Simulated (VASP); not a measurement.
Here is a VASP 6.6.1 calculation.

File INCAR:

```
PREC = Accurate
ENCUT = 500
EDIFF = 1E-6
ISMEAR = 0
SIGMA = 0.1
LREAL = False
LASPH = True
NELM = 120
ALGO = Normal
ISIF = 2
LWAVE = False
LCHARG = False
GGA = PE
NBANDS = 28
GGA_COMPAT = False
```

Contents of KPOINTS:

```
regular mesh
0
Gamma
  4 4 2
```

Contents of POSCAR:

```
SnP5
1.0
    3.8578527100      0.0000000000      0.0000000000
    0.0000000000      3.8578527100      0.0000000000
    0.0000000000      0.0000000000      8.4186831700
Sn P
1 5
Direct
    0.0000000000      0.0000000000      0.5000000000
    0.5000000000      0.5000000000      0.8733859900
    0.5000000000      0.5000000000      0.1266140100
    0.5000000000      0.5000000000      0.5000000000
    0.0000000000      0.5000000000      0.0000000000
    0.5000000000      0.0000000000      0.0000000000
```

Potentials or basis: VASP PAW PBE potentials, release 64 (Sn_d, P).

The run is started by

```bash
$ cat potpaw_PBE.64/Sn_d/POTCAR potpaw_PBE.64/P/POTCAR > POTCAR
$ mpirun -np 1 vasp_std > vasp.out
```

Problem. Estimate the pressure.

Solution. 12.3 GPa.

Problem. Estimate the largest force.

Solution. 3.826 eV/Å.

Problem. Estimate the band gap on the k mesh.

Solution. Zero (an odd number of electrons rules out a gap without spin polarisation).

Stress tensor (GPa, compression positive):
```
13.46  0.00  0.00
 0.00 13.46  0.00
 0.00  0.00 10.07
```

Caveat: the k points lie up to 0.41 Å⁻¹ apart, too coarse for converged energies and pressures of a metal; spin-orbit coupling is left out, which moves the levels of the heavy elements; this functional lacks dispersion, which binds layers or chains, so the pressure and a relaxed spacing across them are unreliable; an odd number of electrons without spin polarisation forces a metal; a magnetic or distorted state may lie lower.

Timing: the PBE single point behind this (6 atoms in its input) took 22 s of wall time on one MPI rank of Intel Xeon 6975P-C (Granite Rapids). The host was shared, so the time is rough.
